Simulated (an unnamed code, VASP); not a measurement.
**Two plane-wave programs on Mo**

File INCAR:

```
SYSTEM = Mo
ALGO     = Normal         ! electronic algorithm
DIPOL    = 0.5 0.5 0.500
EDIFF    = 1E-6           ! SCF threshold, eV
ENCUT    = 400            ! plane-wave cutoff, eV
GGA      = PS             ! functional
GGA_COMPAT= .False.      
IDIPOL   = 3            
ISIF     = 2              ! what is computed and relaxed
ISMEAR   = 1              ! smearing method
LASPH    = .True.         ! aspherical terms in the spheres
LCHARG   = .True.         ! write CHGCAR
LDIPOL   = .True.       
LELF     = .True.         ! ELF
LREAL    = .False.        ! projectors in reciprocal space
LVACPOTAV= .True.       
LVHAR    = .True.       
LWAVE    = .False.        ! write WAVECAR
NBANDS   = 111            ! bands
NELM     = 120            ! most SCF steps
NELMDL   = -8           
PREC     = Accurate       ! precision mode
SIGMA    = 0.1            ! smearing width, eV
```

KPOINTS

```
k-points
0
Gamma
  4 4 1
  0 0 0
```

The input POSCAR:

```
Mo
1.0
    4.4257183030      0.0000000000      0.0000000000
    2.2128591510      3.8327844800      0.0000000000
    0.0000000000      0.0000000000     27.7441475520
Mo
14
Direct
    0.6666666667      0.6666666667      0.2883491008
    0.0000000000      0.0000000000      0.3209107776
    0.3333333333      0.3333333333      0.3534724544
    0.6666666667      0.6666666667      0.3860341312
    0.0000000000      0.0000000000      0.4185958080
    0.3333333333      0.3333333333      0.4511574848
    0.6666666667      0.6666666667      0.4837191616
    0.0000000000      0.0000000000      0.5162808384
    0.3333333333      0.3333333333      0.5488425152
    0.6666666667      0.6666666667      0.5814041920
    0.0000000000      0.0000000000      0.6139658688
    0.3333333333      0.3333333333      0.6465275456
    0.6666666667      0.6666666667      0.6790892224
    0.0000000000      0.0000000000      0.7116508992
```

Input for the unnamed code:

```yaml
crystal:
  lattice:
    - [4.425718303, 0.0, 0.0]
    - [2.212859151, 3.83278448, 0.0]
    - [0.0, 0.0, 27.744147552]
  atoms:
    - { symbol: Mo, position: [0.6666666667, 0.6666666667, 0.2883491008] }
    - { symbol: Mo, position: [0.0, 0.0, 0.3209107776] }
    - { symbol: Mo, position: [0.3333333333, 0.3333333333, 0.3534724544] }
    - { symbol: Mo, position: [0.6666666667, 0.6666666667, 0.3860341312] }
    - { symbol: Mo, position: [0.0, 0.0, 0.418595808] }
    - { symbol: Mo, position: [0.3333333333, 0.3333333333, 0.4511574848] }
    - { symbol: Mo, position: [0.6666666667, 0.6666666667, 0.4837191616] }
    - { symbol: Mo, position: [0.0, 0.0, 0.5162808384] }
    - { symbol: Mo, position: [0.3333333333, 0.3333333333, 0.5488425152] }
    - { symbol: Mo, position: [0.6666666667, 0.6666666667, 0.581404192] }
    - { symbol: Mo, position: [0.0, 0.0, 0.6139658688] }
    - { symbol: Mo, position: [0.3333333333, 0.3333333333, 0.6465275456] }
    - { symbol: Mo, position: [0.6666666667, 0.6666666667, 0.6790892224] }
    - { symbol: Mo, position: [0.0, 0.0, 0.7116508992] }
kpoints:
  mp_grid: { grid: [4, 4, 1] }
scf:
  occupations: { method: cold, width: 0.1 }
hamiltonian:
  xc: pbesol
  pseudopotentials: { kind: paw }
output:
  forces: true
  stress: false
  populations: false
efield:
  axis: 3
  dipole_correction: true
```

Alike in both runs: task single point; functional PBEsol; k mesh 4 × 4 × 1; no spin polarisation.

|  | VASP | unnamed code |
| --- | --- | --- |
| version | VASP 6.6.1 | unnamed code |
| potentials or method | VASP PAW PBE potentials, release 64 (Mo_sv) | plane-wave PAW, scalar-relativistic |
| plane-wave cutoff (eV) | 400 | 420 |
| occupations | methfessel-paxton of order 1, width 0.1 eV | cold, width 0.1 eV |
| valence electrons in the cell | 196 | 196 |

VASP gave:

- rms of the force components (eV/Å): 0.532
- work function, face that differs most (eV): 3.80

Task: Estimate the unnamed code's values.

Result: rms of the force components (eV/Å): 0.531; work function, face that differs most (eV): 3.79.

VASP's potentials were made for PBE, not for PBEsol. Atom by atom the forces differ by 0.014 eV/Å (rms over components).

The k mesh is coarse, so the values compare programs but aren't converged.

Run times:

|  | unnamed code | VASP |
| --- | --- | --- |
| wall time | 8.7 s | not given |
| run on | 4 threads | 1 core |
| processor | Intel Xeon at 2.7 GHz | virtual AMD Turin |
| launch command | `dft run input.yaml --threads 4 --pin off --max-ram 10240MiB --backend cpu --events-out ev --progress --plain --runs-dir out` | `mpirun -np 1 vasp_std > vasp.out` |

Each run was timed once on a host shared with other jobs, which can slow it. A time includes anything else that the run computed. The unnamed code was a development build.
